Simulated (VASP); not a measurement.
Crystal: C.

```xyz
4
Lattice="2.4700 0.0000 0.0000 -1.2350 2.1391 0.0000 0.0000 0.0000 6.7900" Properties=species:S:1:pos:R:3 pbc="T T T"
C     0.0000    0.0000    0.0000
C     0.0000    0.0000    3.3950
C     0.0000    1.4261    0.0340
C     1.2350    0.7130    3.4289
```

Program: VASP 6.6.1. Alike in all runs: task single point; no spin polarisation; cell as given; k mesh 11 × 11 × 4; cutoff (eV) 600; smearing fermi-dirac 0.1 eV.

Order these runs on this cell by their pressure, lowest first.
A. level PBE; potentials or basis VASP PAW PBE potentials, release 64 (C)
B. level LDA; potentials or basis VASP PAW LDA potentials, release 64 (C)
C. level RPBE; potentials or basis VASP PAW PBE potentials, release 64 (C)

B (-8.3 GPa), A (-0.4 GPa), C (3.4 GPa).

Caveats: this functional lacks dispersion, which binds layers or chains, so the pressure and a relaxed spacing across them are unreliable (at least some runs); the stress differs along the axes, from -12 to -1 GPa (at least some runs); the cell stands under pressure (at least some runs); the PAW data sets were made with another functional, which shifts forces and pressure a little (at least some runs).

Wall-clock times with 4 atoms in the input: PBE single point, 29 s on one MPI rank of Intel Xeon 8481C; LDA single point, 34 s on one MPI rank of Intel Xeon (Emerald Rapids); RPBE single point, 42 s on one MPI rank of Intel Xeon (Emerald Rapids). The times give a sense of scale, and aren't a controlled comparison. The hosts were shared, so the times are rough.
